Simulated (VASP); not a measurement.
# Si5H2Cl in VASP: further runs, part 2 of 2

VASP 6.6.1. The steps go on from the part before.

### Step 3. Single point, PBE+D3(BJ)

The input, INCAR:

```
  PREC = Accurate
  ENCUT = 400
  EDIFF = 1E-6
  ISMEAR = -1
  SIGMA = 0.02
  LREAL = Auto
  LASPH = True
  NELM = 120
  ALGO = Normal
  ISIF = 2
  LWAVE = False
  LCHARG = False
  GGA = PE
  IVDW = 12
  NBANDS = 80
  GGA_COMPAT = False
  NELMDL = -8
```

The input, KPOINTS:

```
regular mesh
0
Gamma
  1 1 1
```

The input, POSCAR:

```
Si5H2Cl
1.0
    7.6791800000      0.0000000000      0.0000000000
    0.0000000000      7.6791800000      0.0000000000
    0.0000000000      0.0000000000     20.2197350000
H Si Cl
8 20 4
Direct
    0.4093926695      0.0000000000      0.0494566323
    0.0906086327      0.0000000000      0.0494566323
    0.9093939718      0.0000000000      0.0494566323
    0.5906099349      0.0000000000      0.0494566323
    0.4093926695      0.5000013022      0.0494566323
    0.0906086327      0.5000013022      0.0494566323
    0.9093939718      0.5000013022      0.0494566323
    0.5906099349      0.5000013022      0.0494566323
    0.2500006511      0.0000000000      0.0922613476
    0.7500019533      0.0000000000      0.0922613476
    0.2500006511      0.5000013022      0.0922613476
    0.7500019533      0.5000013022      0.0922613476
    0.2164554028      0.2421222058      0.1555905654
    0.7625553770      0.2526702070      0.1586420396
    0.2976880344      0.7386465742      0.1532957776
    0.7892639579      0.7583622210      0.1620397102
   -0.0311361369      0.2597803411      0.2457005495
    0.4838277004      0.2070533573      0.2115161252
    0.0496016502      0.7299086621      0.2165508104
    0.5293664167      0.7336981292      0.2307844292
    0.0293520923     -0.0225675137      0.2892322773
    0.5556061975     -0.0048312450      0.2888662982
    0.0042582672      0.5291059723      0.3122345570
    0.5078276587      0.4738005881      0.2809235630
    0.2863326553      0.0772478311      0.3316265025
    0.7877403577      0.0797741426      0.3569680809
    0.2673592753      0.3926460898      0.3406127726
    0.7641831550      0.4340567613      0.3550244353
    0.7164176383      0.0080086676      0.4562374334
    0.3139007029      0.4068012470      0.4421076735
    0.7416286635      0.5141955261      0.4497239949
    0.7021973700      0.2613950969      0.5532119981
```

Potentials or basis: VASP PAW PBE potentials, release 64 (H, Si, Cl).

Command:

```sh
$ cat potpaw_PBE.64/H/POTCAR potpaw_PBE.64/Si/POTCAR potpaw_PBE.64/Cl/POTCAR > POTCAR
$ mpirun -np 1 vasp_gam > vasp.out
```

OUTCAR:

```text
PREC = Accurate
   ENCUT = 400
   EDIFF = 1E-6
   ISMEAR = -1
   LREAL = Auto
   LASPH = True
   NELM = 120
   ISIF = 2
   GGA = PE
   IVDW = 12
   NELMDL = -8
 IVDW          = 12

 ion  position               nearest neighbor table
   1  0.409  0.000  0.049-   9 1.50
   2  0.091  0.000  0.049-   9 1.50
   3  0.909  0.000  0.049-  10 1.50
   4  0.591  0.000  0.049-  10 1.50
   5  0.409  0.500  0.049-  11 1.50
   6  0.091  0.500  0.049-  11 1.50
   7  0.909  0.500  0.049-  12 1.50
   8  0.591  0.500  0.049-  12 1.50
   9  0.250  0.000  0.092-   1 1.50   2 1.50  13 2.27  15 2.38
  10  0.750  0.000  0.092-   4 1.50   3 1.50  16 2.35  14 2.36
  11  0.250  0.500  0.092-   5 1.50   6 1.50  15 2.24  13 2.37
  12  0.750  0.500  0.092-   8 1.50   7 1.50  14 2.33  16 2.45
  13  0.216  0.242  0.156-   9 2.27  18 2.36  11 2.37  17 2.64
  14  0.763  0.253  0.159-  12 2.33  10 2.36  17 2.37  18 2.42
  15  0.298  0.739  0.153-  11 2.24  19 2.30  20 2.37   9 2.38
  16  0.789  0.758  0.162-  19 2.29  10 2.35  20 2.44  12 2.45
  17  0.969  0.260  0.246-  14 2.37  21 2.39  23 2.48  13 2.64  26 2.98  28 3.02
  18  0.484  0.207  0.212-  22 2.32  13 2.36  14 2.42  24 2.49  25 3.03
  19  0.050  0.730  0.217-  16 2.29  15 2.30  21 2.41  23 2.50
  20  0.529  0.734  0.231-  24 2.24  22 2.33  15 2.37  16 2.44
  21  0.029  0.977  0.289-  25 2.28  17 2.39  19 2.41  26 2.44
  22  0.556  0.995  0.289-  18 2.32  25 2.33  20 2.33  26 2.34
  23  0.004  0.529  0.312-  28 2.16  27 2.35  17 2.48  19 2.50
  24  0.508  0.474  0.281-  20 2.24  27 2.29  18 2.49  28 2.49
  25  0.286  0.077  0.332-  21 2.28  22 2.33  27 2.43  18 3.03
  26  0.788  0.080  0.357-  29 2.15  22 2.34  21 2.44  28 2.73  17 2.98
  27  0.267  0.393  0.341-  30 2.09  24 2.29  23 2.35  25 2.43
  28  0.764  0.434  0.355-  31 2.02  23 2.16  24 2.49  26 2.73  17 3.02
  29  0.716  0.008  0.456-  26 2.15
  30  0.314  0.407  0.442-  27 2.09
  31  0.742  0.514  0.450-  28 2.02
  32  0.702  0.261  0.553-

  LATTYP: Found a simple tetragonal cell.
 ALAT       =     7.6791800000
 C/A-ratio  =     2.6330591287
[... 192 lines left out ...]
  Thomas-Fermi vector in A             =   1.850263
   LORBIT       =      0    0 simple, 1 ext, 2 COOP (PROOUT), +10 PAW based schemes
   GGA     = PE    functional components
   LHFCALC =     F    Hartree Fock is set to
   AEXX    =    0.0000 exact exchange contribution
   IVDW    =    12    specifies the selected vdW correction
   LEPSILON=     F    determine dielectric tensor
   LRPA    =     F    only Hartree local field effects (RPA)
 non-spin polarized calculation
  energy-cutoff  :      400.00
  volume of cell :     1192.35
 maximum number of plane-waves:     10841
 NGX is ok and might be reduce to    50
   NGX = 25   NGY = 25   NGZ = 65

 number of electron     115.9999989 magnetization

 Free energy of the ion-electron system (eV)
  ---------------------------------------------------
  ext. energy  EPLUGINS =         0.00000000
  ---------------------------------------------------
  free energy    TOTEN  =      -131.83909593 eV

  energy without entropy =     -131.82555390  energy(sigma->0) =     -131.83232491

 E-fermi :  -0.9336     XC(G=0):  -4.8277

 val. band max:       -0.9972841759   @ k =   0.0000   0.0000   0.0000
 cond. band min:      -0.8701142795   @ k =   0.0000   0.0000   0.0000
 fundamental gap:      0.1271698964
 Fermi energy:        -0.9336141089

 k-point     1 :       0.0000    0.0000    0.0000
  band No.  band energies     occupation
      1     -16.8706      2.00000
      2     -16.5578      2.00000
      3     -16.4706      2.00000
      4     -13.2701      2.00000
      5     -12.8437      2.00000
      6     -11.7618      2.00000
[... 62 lines left out ...]
     69       1.1739      0.00000
     70       1.3770      0.00000
 [bands above 70 left out]

------------------------ aborting loop because EDIFF is reached ----------------------------------------

 Edisp (eV)   -5.62925

 E8    (eV) :    -2.3047

  FORCE on cell =-STRESS in cart. coord.  units (eV):
  Direction    XX          YY          ZZ          XY          YZ          ZX
  --------------------------------------------------------------------------------------
  -------------------------------------------------------------------------------------
  Total      27.22352     3.80266    -9.51862     1.62069    -0.57396     0.19527
  in kB      36.58050     5.10966   -12.79026     2.17774    -0.77124     0.26238
  external pressure =        9.63 kB  Pullay stress =        0.00 kB

 VOLUME and BASIS-vectors are now :
 -----------------------------------------------------------------------------
  energy-cutoff  :      400.00
  volume of cell :     1192.35
      direct lattice vectors                 reciprocal lattice vectors
     7.679180000  0.000000000  0.000000000     0.130222237  0.000000000  0.000000000
     0.000000000  7.679180000  0.000000000     0.000000000  0.130222237  0.000000000
     0.000000000  0.000000000 20.219735000     0.000000000  0.000000000  0.049456632

 POSITION                                       TOTAL-FORCE (eV/Angst)
 -----------------------------------------------------------------------------------
      3.14380      0.00000      1.00000        -0.872840      0.341542      0.106602
      0.69580      0.00000      1.00000         0.804174     -0.470125      0.010440
      6.98340      0.00000      1.00000        -0.850602     -0.030130     -0.107908
      4.53540      0.00000      1.00000         0.852409     -0.115853      0.288768
      3.14380      3.83960      1.00000        -0.920204     -0.344508     -0.047145
      0.69580      3.83960      1.00000         0.803785      0.384810      0.176311
[... 24 lines left out ...]
      5.69510      3.94860      9.09330         0.022679      0.430314     -0.282430
      5.39230      2.00730     11.18580        -0.161044     -0.289140      0.839773
 -----------------------------------------------------------------------------------
    total drift:                                0.003601     -0.005235     -0.000929

  FREE ENERGIE OF THE ION-ELECTRON SYSTEM (eV)
  ---------------------------------------------------
  free  energy   TOTEN  =      -137.4683498999 eV

  energy  without entropy=     -137.4548078672  energy(sigma->0) =     -137.46157888
```

Wall time 6 min (1 thread of Intel Xeon 8481C, shared host); peak memory 0.78 GiB.

Results:

```yaml
Free_energy: -137.4683 eV
Largest_force: 3.048 eV/Å
Dispersion_energy_per_atom: -0.176 eV
```

Forces in eV/Å, atoms in the order of the input:
```
H   -0.873  0.342  0.107
H    0.804 -0.470  0.010
H   -0.851 -0.030 -0.108
H    0.852 -0.116  0.289
H   -0.920 -0.345 -0.047
H    0.804  0.385  0.176
H   -0.887 -0.171  0.023
H    0.867  0.067  0.248
Si  -0.133 -0.765 -0.377
Si   0.958  0.415  0.292
Si   0.286 -1.392 -0.609
Si   0.401  0.722  0.375
Si  -0.154  0.814  1.157
Si  -1.478 -0.581  0.085
Si  -0.303  1.304  0.700
Si  -1.403 -0.980 -0.422
Si   0.901 -0.236 -1.262
Si   0.419  1.618  0.188
Si  -0.691  0.517  1.737
Si   1.020  0.808 -0.772
Si   0.175  0.834  0.012
Si  -0.577 -0.584  0.116
Si   2.183 -0.272 -2.110
Si   0.890 -1.349  0.373
Si  -0.008  0.431 -0.511
Si   0.050  0.089  0.489
Si  -0.382 -0.230  0.762
Si  -2.182 -1.256 -0.001
Cl   0.458  0.254 -1.392
Cl  -0.088  0.036 -0.085
Cl   0.023  0.430 -0.282
Cl  -0.161 -0.289  0.840
```

Caveat: the k points lie up to 0.82 Å⁻¹ apart, too coarse for converged energies, forces and pressures; the atoms stand as in a frame of molecular dynamics; there is no dipole correction, which matters where the two faces differ.
